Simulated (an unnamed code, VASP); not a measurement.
## Ni: VASP beside the unnamed code

The input POSCAR:

```
Ni
1.0
    0.0000000000      1.7619350000      1.7619350000
    1.7619350000      0.0000000000      1.7619350000
    1.7619350000      1.7619350000      0.0000000000
Ni
1
Direct
    0.0000000000      0.0000000000      0.0000000000
```

File INCAR.step1:

```
SYSTEM = Ni
ALGO = Normal
EDIFF = 1E-4
ENCUT = 520
GGA = PE
ISMEAR = 0
ISPIN = 2
LASPH = .TRUE.
LCHARG = .FALSE.
LMAXMIX = 4
LREAL = .FALSE.
LWAVE = .TRUE.
MAGMOM = 0.9
NBANDS = 15
NELM = 150
PREC = Accurate
SIGMA = 0.05
```

Contents of INCAR.step2:

```
SYSTEM = Ni
ALGO = Normal
EDIFF = 1E-8
ENCUT = 520
ISIF = 2
ISMEAR = 0
ISPIN = 2
ISTART = 1
LASPH = .TRUE.
LCHARG = .FALSE.
LEFG = .TRUE.
LMAXMIX = 4
LMIXTAU = .TRUE.
LORBIT = 11
LREAL = .FALSE.
LWAVE = .FALSE.
MAGMOM = 0.9
METAGGA = R2SCAN
NBANDS = 15
NELM = 150
PREC = Accurate
SIGMA = 0.05
```

Contents of KPOINTS:

```
k-points
0
G
  22 22 22
  0 0 0
```

Input for the unnamed code:

```yaml
crystal:
  lattice:
    - [0.0, 1.761935, 1.761935]
    - [1.761935, 0.0, 1.761935]
    - [1.761935, 1.761935, 0.0]
  atoms:
    - { symbol: Ni, position: [0.0, 0.0, 0.0], spin: 0.9 }
basis:
  ecutwfc: 500
  ecutrho_ratio: 4
kpoints:
  mp_grid: { grid: [22, 22, 22] }
hamiltonian:
  xc: r2scan
scf:
  occupations: { method: gaussian, width: 0.05 }
output:
  forces: true
  stress: true
  eigenvalues: true
  populations: true
  efg: { contact_densities: true, quadrupole_moments_barn: { Ni: 0.162 } }
magnetization:
  spin_polarized: true
```

Alike in both runs: task electric field gradients; functional r2SCAN; k mesh 22 × 22 × 22; occupations gaussian, width 0.05 eV; collinear spin.

|  | VASP | unnamed code |
| --- | --- | --- |
| version | VASP 6.6.1 | unnamed code |
| potentials or method | VASP PAW PBE potentials, release 64 (Ni) | scalar-relativistic, plane waves, PAW |
| plane-wave cutoff (eV) | 520 | 500 |
| valence electrons in the cell | 10 | 18 |

```csv
,VASP,unnamed code,unnamed code less VASP
gap on the k mesh at the Fermi level (eV),none,none,-
pressure (GPa),-7.4,-7.7,-0.31
net moment per atom (μB),0.75,0.77,+0.020
size of the moment on the site where the two differ most (μB),0.78,0.84,+0.065
```

VASP's potentials were made for PBE, not for r2SCAN. Site moments also hang on the region over which each program counts them. A gap of «none» marks a metal or a gap that the smearing closes. With one functional, cell and mesh, what is left measures potentials, basis and numerics. VASP's potentials hold 10 valence electrons a cell and the unnamed code's 18, so a difference there can come from the potentials and not from the codes. The unnamed code's warnings: stability check not made.

Cost of the runs:

- unnamed code: 15 s of wall time on 1 thread of an Intel Xeon 6975P-C (Granite Rapids), started by `dft run input.yaml --threads 1 --pin off --max-ram 2560MiB --backend cpu --events-out ev --progress --plain --runs-dir out`.

Each run was timed once on a shared host, so it is rough. A run may also have computed things that aren't shown. The unnamed code was a development build. These times show the scale of the cost.
